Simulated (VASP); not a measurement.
A run of VASP 6.6.1:

The input INCAR:

```
PREC = Accurate
ENCUT = 600
EDIFF = 1E-6
ISMEAR = 0
SIGMA = 0.1
LREAL = False
LASPH = True
NELM = 120
ALGO = Normal
ISIF = 2
LWAVE = False
LCHARG = False
GGA = PE
NBANDS = 61
GGA_COMPAT = False
```

Contents of KPOINTS:

```
regular mesh
0
Gamma
  6 6 1
```

POSCAR

```
AlIn5N6
1.0
    3.6414908500      0.0000000000      0.0000000000
   -1.8207454200      3.1536235800      0.0000000000
    0.0000000000      0.0000000000     17.8395889700
Al In N
1 5 6
Direct
    0.0000000000      0.0000000000      0.0000000000
    0.6666666700      0.3333333300      0.6666666700
    0.0000000000      0.0000000000      0.5000000000
    0.3333333300      0.6666666700      0.3333333300
    0.6666666700      0.3333333300      0.1666666700
    0.3333333300      0.6666666700      0.8333333300
    0.0000000000      0.0000000000      0.7500000000
    0.3333333300      0.6666666700      0.5833333300
    0.6666666700      0.3333333300      0.4166666700
    0.0000000000      0.0000000000      0.2500000000
    0.3333333300      0.6666666700      0.0833333300
    0.6666666700      0.3333333300      0.9166666700
```

Potentials or basis: VASP PAW PBE potentials, release 64 (Al, In_d, N).

Run with:

```bash
$ cat potpaw_PBE.64/Al/POTCAR potpaw_PBE.64/In_d/POTCAR potpaw_PBE.64/N/POTCAR > POTCAR
$ mpirun -np 1 vasp_std > vasp.out
```

Hardware: 1 thread of Oxide Virtual Turin-like Processor (shared host).

**Question.** Estimate the wall time of this run.

**Answer.** Run time: 4.1 min on 1 thread of Oxide Virtual Turin-like Processor, on a shared host, peak memory 0.36 GiB. Counts: scf iterations 18, k points 7.
